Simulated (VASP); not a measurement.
# Si64Ag (a cell with a defect) in VASP: single point with PBEsol

Aim: the single point of Si64Ag (a cell with a defect) with PBEsol.

Program: VASP 6.6.1. These are calculated values, not measurements. Logs are shortened: lines on timing, memory, paths and dates and some standing lists are left out, and cuts for length are marked.

**1. The cell of the first run**

The cell holds a defect, 65 atoms: a = 10.866 Å, b = 10.866 Å, c = 10.866 Å, α = 90.00°, β = 90.00°, γ = 90.00°.

**2. Single point, PBEsol**

INCAR

```
SYSTEM = Si64Ag
PREC     = Accurate       ! precision mode
ENCUT    = 400            ! plane-wave cutoff, eV
EDIFF    = 1E-6           ! SCF threshold, eV
ISMEAR   = -1             ! smearing method
SIGMA    = 0.05           ! smearing width, eV
LREAL    = Auto         
LASPH    = .TRUE.         ! aspherical terms in the spheres
NELM     = 120            ! most SCF steps
ALGO     = Normal         ! electronic algorithm
ISIF     = 2              ! what is computed and relaxed
LWAVE    = .FALSE.        ! write WAVECAR
LCHARG   = .FALSE.        ! write CHGCAR
GGA      = PS             ! functional
NELECT   = 266.0        
NBANDS   = 172            ! bands
GGA_COMPAT= .FALSE.
```

KPOINTS

```
Automatic mesh
0
G
  1 1 1
  0 0 0
```

POSCAR

```
Si64Ag
1.0
   10.8655790000      0.0000000000      0.0000000000
    0.0000000000     10.8655790000      0.0000000000
    0.0000000000      0.0000000000     10.8655790000
Si Ag
64 1
Direct
    0.0033400000      0.0028700000      0.0031600000
    0.9960300000      0.9955700000      0.4966700000
    0.9960300000      0.4963900000      0.9958400000
    0.9978700000      0.5085000000      0.5087700000
    0.4968500000      0.9955700000      0.9958400000
    0.5089600000      0.9974100000      0.5087800000
    0.5089600000      0.5085000000      0.9976900000
    0.4967600000      0.4962900000      0.4965800000
    0.1290200000      0.1285500000      0.1288300000
    0.1168300000      0.1163600000      0.6277200000
    0.1168300000      0.6274400000      0.1166300000
    0.1289200000      0.6292900000      0.6295700000
    0.6279200000      0.1163500000      0.1166300000
    0.6297500000      0.1284600000      0.6295700000
    0.6297500000      0.6292900000      0.1287400000
    0.6224400000      0.6219700000      0.6222500000
    0.2513000000      0.2508300000      0.9980000000
    0.2438600000      0.2434100000      0.5144900000
    0.2494300000      0.7498100000      0.9988000000
    0.2514200000      0.7517100000      0.5005300000
    0.7502800000      0.2489600000      0.9987900000
    0.7521800000      0.2509500000      0.5005300000
    0.7521400000      0.7516800000      0.9999100000
    0.7486200000      0.7481500000      0.5004600000
    0.3819100000      0.3814500000      0.1109100000
    0.3744900000      0.3740200000      0.6274100000
    0.3743700000      0.8731300000      0.1248900000
    0.3763500000      0.8750400000      0.6266200000
    0.8736000000      0.3739100000      0.1248900000
    0.8755100000      0.3758800000      0.6266200000
    0.8771600000      0.8767000000      0.1249500000
    0.8736400000      0.8731800000      0.6255100000
    0.2513000000      0.9977200000      0.2511100000
    0.2494300000      0.9985100000      0.7500900000
    0.2438500000      0.5142100000      0.2437000000
    0.2514100000      0.5002400000      0.7520000000
    0.7502800000      0.9985100000      0.2492500000
    0.7521400000      0.9996200000      0.7519500000
    0.7521800000      0.5002400000      0.2512200000
    0.7486200000      0.5001900000      0.7484400000
    0.3819200000      0.1106300000      0.3817400000
    0.3743700000      0.1246000000      0.8734200000
    0.3744900000      0.6271300000      0.3743000000
    0.3763500000      0.6263400000      0.8753100000
    0.8736000000      0.1246000000      0.3741800000
    0.8771600000      0.1246700000      0.8769700000
    0.8755100000      0.6263400000      0.3761600000
    0.8736400000      0.6252200000      0.8734600000
    0.9982000000      0.2508400000      0.2511100000
    0.9989800000      0.2489600000      0.7500800000
    0.9989800000      0.7498100000      0.2492400000
    0.0000900000      0.7516800000      0.7519500000
    0.5147000000      0.2433900000      0.2436800000
    0.5007100000      0.2509500000      0.7519900000
    0.5007100000      0.7517100000      0.2512200000
    0.5006500000      0.7481500000      0.7484300000
    0.1111100000      0.3814500000      0.3817400000
    0.1250700000      0.3739100000      0.8734200000
    0.1250700000      0.8731300000      0.3741800000
    0.1251400000      0.8767000000      0.8769800000
    0.6276000000      0.3740200000      0.3743000000
    0.6268100000      0.3758800000      0.8753200000
    0.6268100000      0.8750400000      0.3761700000
    0.6256900000      0.8731800000      0.8734600000
    0.3129100000      0.3124100000      0.3126800000
```

Potentials or basis: VASP PAW PBE potentials, release 64 (Si, Ag).

Started as:

```bash
> cat potpaw_PBE.64/Si/POTCAR potpaw_PBE.64/Ag/POTCAR > POTCAR
> mpirun -np 1 vasp_gam > vasp.out
```

OUTCAR:

```text
SYSTEM = Si64Ag
   PREC = Accurate
   ENCUT = 400
   EDIFF = 1E-6
   ISMEAR = -1
   LREAL = Auto
   LASPH = .TRUE.
   NELM = 120
   ISIF = 2
   GGA = PS
   NELECT = 266.0

 ion  position               nearest neighbor table
   1  0.003  0.003  0.003-  31 2.35  60 2.35  46 2.35   9 2.37
   2  0.996  0.996  0.497-  10 2.34  32 2.34  45 2.35  59 2.35
   3  0.996  0.496  0.996-  11 2.34  48 2.34  58 2.35  29 2.35
   4  0.998  0.508  0.509-  57 2.31  12 2.34  47 2.34  30 2.34
   5  0.497  0.996  0.996-  13 2.34  64 2.34  42 2.35  27 2.35
   6  0.509  0.997  0.509-  41 2.31  14 2.34  28 2.34  63 2.34
[... 9 lines left out ...]
  16  0.622  0.622  0.622-  56 2.35  24 2.35  40 2.35   8 2.37
  17  0.251  0.251  0.998-  42 2.35  58 2.35  25 2.35   9 2.36
[... 32 lines left out ...]
  50  0.999  0.249  0.750-  46 2.34  10 2.34  30 2.35  58 2.35
  51  0.999  0.750  0.249-  31 2.34  11 2.34  47 2.35  59 2.35
  52  0.000  0.752  0.752-  12 2.34  32 2.35  48 2.35  60 2.35
  53  0.515  0.243  0.244-  13 2.31  61 2.35  65 2.44  41 2.53  25 2.53
  54  0.501  0.251  0.752-  26 2.35  14 2.35  42 2.35  62 2.35
  55  0.501  0.752  0.251-  43 2.35  15 2.35  27 2.35  63 2.35
  56  0.501  0.748  0.748-  44 2.34  28 2.34  16 2.35  64 2.35
  57  0.111  0.381  0.382-   4 2.31  49 2.35  65 2.44  18 2.53  35 2.53
  58  0.125  0.374  0.873-  17 2.35   3 2.35  36 2.35  50 2.35
  59  0.125  0.873  0.374-  33 2.35   2 2.35  20 2.35  51 2.35
  60  0.125  0.877  0.877-  34 2.34  19 2.34   1 2.35  52 2.35
  61  0.628  0.374  0.374-  39 2.35  22 2.35  53 2.35   8 2.36
  62  0.627  0.376  0.875-  40 2.34   7 2.34  21 2.35  54 2.35
  63  0.627  0.875  0.376-  24 2.34   6 2.34  37 2.35  55 2.35
  64  0.626  0.873  0.873-   5 2.34  38 2.35  23 2.35  56 2.35
  65  0.313  0.312  0.313-  25 2.44  53 2.44  41 2.44  35 2.44  18 2.44  57 2.44

  LATTYP: Found a simple cubic cell.
 ALAT       =    10.8655790000

  Lattice vectors:

 A1 = (  10.8655790000,   0.0000000000,   0.0000000000)
 A2 = (   0.0000000000,  10.8655790000,   0.0000000000)
 A3 = (   0.0000000000,   0.0000000000,  10.8655790000)

Analysis of symmetry for initial positions (statically):
=====================================================================
 Subroutine PRICEL returns:
 Original cell was already a primitive cell.

 Routine SETGRP: Setting up the symmetry group for a
 simple cubic supercell.

 Subroutine GETGRP returns: Found  1 space group operations
 (whereof  1 operations were pure point group operations)
 out of a pool of 48 trial point group operations.

The static configuration has the point symmetry C_1 .

Analysis of symmetry for dynamics (positions and initial velocities):
=====================================================================
 Subroutine PRICEL returns:
 Original cell was already a primitive cell.

 Routine SETGRP: Setting up the symmetry group for a
 simple cubic supercell.

 Subroutine GETGRP returns: Found  1 space group operations
 (whereof  1 operations were pure point group operations)
 out of a pool of 48 trial point group operations.

The dynamic configuration has the point symmetry C_1 .

 Subroutine INISYM returns: Found  1 space group operations
 (whereof  1 operations are pure point group operations),
 and found     1 'primitive' translations

----------------------------------------------------------------------------------------

                                     Primitive cell

  volume of cell :    1282.7990

  direct lattice vectors                    reciprocal lattice vectors
    10.865579000  0.000000000  0.000000000     0.092033752  0.000000000  0.000000000
     0.000000000 10.865579000  0.000000000     0.000000000  0.092033752  0.000000000
     0.000000000  0.000000000 10.865579000     0.000000000  0.000000000  0.092033752
[... 150 lines left out ...]
     0.092033752  0.000000000  0.000000000     1.000000000  0.000000000  0.000000000
     0.000000000  0.092033752  0.000000000     0.000000000  1.000000000  0.000000000
     0.000000000  0.000000000  0.092033752     0.000000000  0.000000000  1.000000000

  Length of vectors
     0.092033752  0.092033752  0.092033752

  Shift w.r.t. Gamma in fractional coordinates (k-lattice)
     0.000000000  0.000000000  0.000000000

 Subroutine IBZKPT returns following result:
 ===========================================

 Found      1 irreducible k-points:

 Following reciprocal coordinates:
            Coordinates               Weight
  0.000000  0.000000  0.000000      1.000000
   k-points           NKPTS =      1   k-points in BZ     NKDIM =      1   number of bands    NBANDS=    172
   number of dos      NEDOS =    301   number of ions     NIONS =     65
   total plane-waves  NPLWV = 373248
   dimension x,y,z NGX =    72 NGY =   72 NGZ =   72
   dimension x,y,z NGXF=   144 NGYF=  144 NGZF=  144
   ions per type =              64   1
   NGX,Y,Z   is equivalent  to a cutoff of  11.02, 11.02, 11.02 a.u.
   NGXF,Y,Z  is equivalent  to a cutoff of  22.03, 22.03, 22.03 a.u.
 SYSTEM =  Si64Ag
   PREC   = accura    normal or accurate (medium, high low for compatibility)
   ISTART =      0    job   : 0-new  1-cont  2-samecut
   ICHARG =      2    charge: 1-file 2-atom 10-const
   ISPIN  =      1    spin polarized calculation?
   LNONCOLLINEAR =      F non collinear calculations
   LSORBIT =      F    spin-orbit coupling
   LASPH  =      T    aspherical Exc in radial PAW
   ENCUT  =  400.0 eV  29.40 Ry    5.42 a.u.  17.72 17.72 17.72*2*pi/ulx,y,z
   NELM   =    120;   NELMIN=  2; NELMDL= -5     # of ELM steps
   EDIFF  = 0.1E-05   stopping-criterion for ELM
   LREAL  =      T    real-space projection
   EDIFFG = 0.1E-04   stopping-criterion for IOM
   NSW    =      0    number of steps for IOM
   IBRION =     -1    ionic relax: 0-MD 1-quasi-New 2-CG
   NFREE  =      0    steps in history (QN), initial steepest desc. (CG)
   ISIF   =      2    stress and relaxation
   ISYM   =      2    0-nonsym 1-usesym 2-fastsym
   POTIM  = 0.5000    time-step for ionic-motion
   TEBEG  =    0.0;   TEEND  =   0.0 temperature during run
   PSTRESS=    0.0 pullay stress
   NELECT =     266.0000    total number of electrons
   NUPDOWN=      -1.0000    fix difference up-down
   EMIN   =  10.00;   EMAX   =-10.00  energy-range for DOS
   EFERMI =   0.00;   METHOD = LEGACY
   ISMEAR =    -1;   SIGMA  =   0.05  broadening in eV -4-tet -1-fermi 0-gaus
   EFERMI_NEDOS =   21; number of points for ismear=-14 and -15
   IALGO  =     38    algorithm
   IMIX   =      4    mixing-type and parameters
     AMIX     =   0.40;   BMIX     =  1.00
     AMIX_MAG =   1.60;   BMIX_MAG =  1.00
  volume/ion in A,a.u.               =      19.74       133.18
  Fermi-wavevector in a.u.,A,eV,Ry     =   0.968982  1.831111 12.774873  0.938927
  Thomas-Fermi vector in A             =   2.098997
   LORBIT       =      0    0 simple, 1 ext, 2 COOP (PROOUT), +10 PAW based schemes
   GGA     = PS    functional components
   LHFCALC =     F    Hartree Fock is set to
   AEXX    =    0.0000 exact exchange contribution
   IVDW    =     0    specifies the selected vdW correction
   LEPSILON=     F    determine dielectric tensor
   LRPA    =     F    only Hartree local field effects (RPA)
 non-spin polarized calculation
  energy-cutoff  :      400.00
  volume of cell :     1282.80
 maximum number of plane-waves:     11564
 NGX is ok and might be reduce to    70

 number of electron     265.9999982 magnetization

 Free energy of the ion-electron system (eV)
  ---------------------------------------------------
  ext. energy  EPLUGINS =         0.00000000
  ---------------------------------------------------
  free energy    TOTEN  =      -367.79994454 eV

  energy without entropy =     -367.72691951  energy(sigma->0) =     -367.76343202

 E-fermi :   6.2235     XC(G=0):  -9.6031

 val. band max:        6.0642357531   @ k =   0.0000   0.0000   0.0000
 cond. band min:       6.3693904680   @ k =   0.0000   0.0000   0.0000
 fundamental gap:      0.3051547149
 Fermi energy:         6.2234938726

 k-point     1 :       0.0000    0.0000    0.0000
  band No.  band energies     occupation
      1      -6.0745      2.00000
      2      -5.1119      2.00000
      3      -4.9711      2.00000
      4      -4.9710      2.00000
      5      -4.9527      2.00000
      6      -4.9527      2.00000
[... 137 lines left out ...]
    144       6.9976      0.00000
    145       6.9976      0.00000
 [bands above 145 left out]

------------------------ aborting loop because EDIFF is reached ----------------------------------------

  FORCE on cell =-STRESS in cart. coord.  units (eV):
  Direction    XX          YY          ZZ          XY          YZ          ZX
  --------------------------------------------------------------------------------------
  -------------------------------------------------------------------------------------
  Total        7.1866752      7.1837434      7.1872084     -1.9427002     -1.9430710     -1.9399377
  in kB        8.9759408      8.9722790      8.9766067     -2.4263740     -2.4268371     -2.4229238
  external PRESSURE =       8.9749422 kB  Pullay stress =       0.0000000 kB

 VOLUME and BASIS-vectors are now :
 -----------------------------------------------------------------------------
  energy-cutoff  :      400.00
  volume of cell :     1282.80
      direct lattice vectors                 reciprocal lattice vectors
    10.865579000  0.000000000  0.000000000     0.092033752  0.000000000  0.000000000
     0.000000000 10.865579000  0.000000000     0.000000000  0.092033752  0.000000000
     0.000000000  0.000000000 10.865579000     0.000000000  0.000000000  0.092033752

 POSITION                                       TOTAL-FORCE (eV/Angst)
 -----------------------------------------------------------------------------------
      0.03629      0.03118      0.03434         0.058832      0.059157      0.057574
     10.82244     10.81744      5.39661         0.014755      0.012148      0.030449
     10.82244      5.39356     10.82038         0.013380      0.031092      0.014199
     10.84244      5.52515      5.52808         0.057559     -0.009404     -0.007570
      5.39856     10.81744     10.82038         0.031616      0.012174      0.015492
      5.53015     10.83744      5.52819        -0.008058      0.056270     -0.008537
[... 57 lines left out ...]
      6.79848      9.48761      9.49065        -0.036191     -0.055183     -0.055217
      3.39995      3.39452      3.39745         0.000604     -0.000615      0.002153
 -----------------------------------------------------------------------------------
    total drift:                                0.007036      0.007767      0.004963

  FREE ENERGIE OF THE ION-ELECTRON SYSTEM (eV)
  ---------------------------------------------------
  free  energy   TOTEN  =      -367.7999445376 eV

  energy  without entropy=     -367.7269195070  energy(sigma->0) =     -367.76343202
```

Wall time 3.6 min (1 thread of Intel Xeon 8481C, shared host); peak memory 0.73 GiB.

Results:

```yaml
Free_energy: -367.7999 eV
Largest_force: 0.101 eV/Å
```

Forces on the atoms (eV/Å):
```
Si   0.059  0.059  0.058
Si   0.015  0.012  0.030
Si   0.013  0.031  0.014
Si   0.058 -0.009 -0.008
Si   0.032  0.012  0.015
Si  -0.008  0.056 -0.009
Si  -0.009 -0.010  0.056
Si   0.006  0.005  0.004
Si  -0.005 -0.005 -0.005
Si   0.008  0.008 -0.058
Si   0.007 -0.058  0.009
Si  -0.031 -0.015 -0.013
Si  -0.058  0.008  0.009
Si  -0.013 -0.031 -0.014
Si  -0.013 -0.015 -0.031
Si  -0.058 -0.058 -0.058
Si   0.061  0.062 -0.015
Si  -0.008 -0.009  0.031
Si   0.028  0.024  0.051
Si   0.035  0.021  0.019
Si   0.024  0.028  0.053
Si   0.021  0.034  0.019
Si   0.055  0.055  0.035
Si   0.017  0.017  0.058
Si   0.011  0.010 -0.032
Si  -0.065 -0.063  0.014
Si  -0.035 -0.019 -0.020
Si  -0.026 -0.024 -0.052
Si  -0.020 -0.036 -0.021
Si  -0.025 -0.025 -0.052
Si  -0.016 -0.017 -0.057
Si  -0.054 -0.055 -0.037
Si   0.062 -0.015  0.063
Si   0.027  0.053  0.023
Si  -0.009  0.032 -0.010
Si   0.036  0.020  0.020
Si   0.022  0.052  0.026
Si   0.055  0.037  0.056
Si   0.021  0.021  0.037
Si   0.017  0.055  0.016
Si   0.009 -0.031  0.008
Si  -0.036 -0.017 -0.022
Si  -0.063  0.013 -0.062
Si  -0.027 -0.053 -0.022
Si  -0.020 -0.017 -0.035
Si  -0.015 -0.058 -0.016
Si  -0.025 -0.053 -0.027
Si  -0.054 -0.034 -0.055
Si  -0.016  0.061  0.062
Si   0.054  0.028  0.025
Si   0.053  0.024  0.026
Si   0.035  0.055  0.056
Si   0.030 -0.009 -0.009
Si   0.019  0.035  0.022
Si   0.020  0.021  0.037
Si   0.058  0.018  0.017
Si  -0.031  0.010  0.009
Si  -0.020 -0.037 -0.021
Si  -0.019 -0.020 -0.034
Si  -0.059 -0.017 -0.017
Si   0.014 -0.063 -0.063
Si  -0.054 -0.026 -0.023
Si  -0.054 -0.024 -0.027
Si  -0.036 -0.055 -0.055
Ag   0.001 -0.001  0.002
```

Levels at points of the mesh, in eV from the Fermi level:
| k point | band 130 | band 131 | band 132 | band 133 | band 134 | band 135 | band 136 | band 137 |
| --- | --- | --- | --- | --- | --- | --- | --- | --- |
| (0.00, 0.00, 0.00) | -1.30 | -0.27 | -0.16 | -0.16 | 0.15 | 0.18 | 0.31 | 0.31 |

Caveat: the k points lie up to 0.58 Å⁻¹ apart; the cell carries a net charge on a neutralising background, which shifts energy and pressure; the cell is charged against a uniform background, so pressure and absolute levels hang on convention; the PAW data sets were made with another functional, which shifts forces and pressure a little.
